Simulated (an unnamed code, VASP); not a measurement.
**K in VASP and in the unnamed code**

```
K
1.0
     3.39727    0.00000    0.00000
    -1.69864    2.94213    0.00000
     0.00000    0.00000    5.54828
K
2
Direct
  0.33333 0.66667 0.25000
  0.66667 0.33333 0.75000
```

Alike in both runs: task single point; functional PBEsol; k mesh 6 × 6 × 4; occupations gaussian, width 0.1 eV; no spin polarisation.

```csv
,VASP,unnamed code
version,VASP 6.6.1,unnamed code
potentials or method,"VASP PAW PBE potentials, release 64 (K_sv)","scalar-relativistic, plane waves, PAW"
plane-wave cutoff (eV),520,420
valence electrons in the cell,18,18
```

|  | VASP | unnamed code | unnamed code less VASP |
| --- | --- | --- | --- |
| gap on the k mesh at the Fermi level (eV) | none | none | - |
| pressure (GPa) | 17.7 | 17.7 | -0.04 |
| traceless stress, the component that is largest in VASP (GPa) | 0.27 | 0.27 | 0.000 |

VASP's potentials were made for PBE, not for PBEsol. A gap of «none» marks a metal or a gap that the smearing closes. With one functional, cell and mesh, what is left measures potentials, basis and numerics.

Time and hardware:

|  | VASP | unnamed code |
| --- | --- | --- |
| wall time | not given | 0.74 s |
| run on | 1 core | 1 thread |
| processor | Intel Xeon 6975P-C (Granite Rapids) | Intel Xeon Platinum 8488C (Sapphire Rapids) |
| launch command | `mpirun -np 1 vasp_std > vasp.out` | `dft run input.yaml --threads 1 --pin off --max-ram 2560MiB --backend cpu --events-out ev --progress --plain --runs-dir out` |

Each run was timed once on a host shared with other jobs, which can slow it. A run may also have computed things that aren't shown. The unnamed code was a development build. These times show the scale of the cost.
